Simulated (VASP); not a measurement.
Crystal: ZnS.

```
Zn S
1.0
     1.90307    1.09874    9.35195
    -1.90307    1.09874    9.35195
     0.00000   -2.19748    9.35195
Zn S
3 3
Direct
  0.99997 0.99997 0.99997
  0.22227 0.22227 0.22227
  0.44461 0.44461 0.44461
  0.08327 0.08327 0.08327
  0.52784 0.52784 0.52784
  0.30536 0.30536 0.30536
```

Base run:

- Program: VASP 6.6.1
- Functional: r2SCAN
- Potentials or basis: VASP PAW PBE potentials, release 64 (Zn, S)
- Cutoff: 550 eV
- k mesh: 6 × 6 × 6
- Occupations: gaussian, width 0.01 eV
- Spin: no spin polarisation
- Hubbard terms: Zn d U = 3.0 eV

Its results: band gap on the k mesh 2.98 eV; pressure -0.8 GPa; largest force 0.020 eV/Å.

The run is repeated on the same cell with these changes: hubbard terms from Zn d U = 3.0 eV to Zn d U = 1.0 eV. What comes out?

Band gap on the k mesh 2.84 eV; pressure -0.1 GPa; largest force 0.017 eV/Å.

Caveats: the PAW data sets were made with another functional, which shifts forces and pressure a little.

A k mesh can miss the band edges.

Run times: of two timed runs behind this (r2SCAN+U single point; inputs of 6 atoms), the shorter needed 75 min of wall time and the longer 79 min, on one MPI rank of AMD EPYC 7R43 (Zen 3). Launch command: `mpirun -np 1 vasp_std > vasp.out`. The hosts were shared with other jobs, which can slow a run.
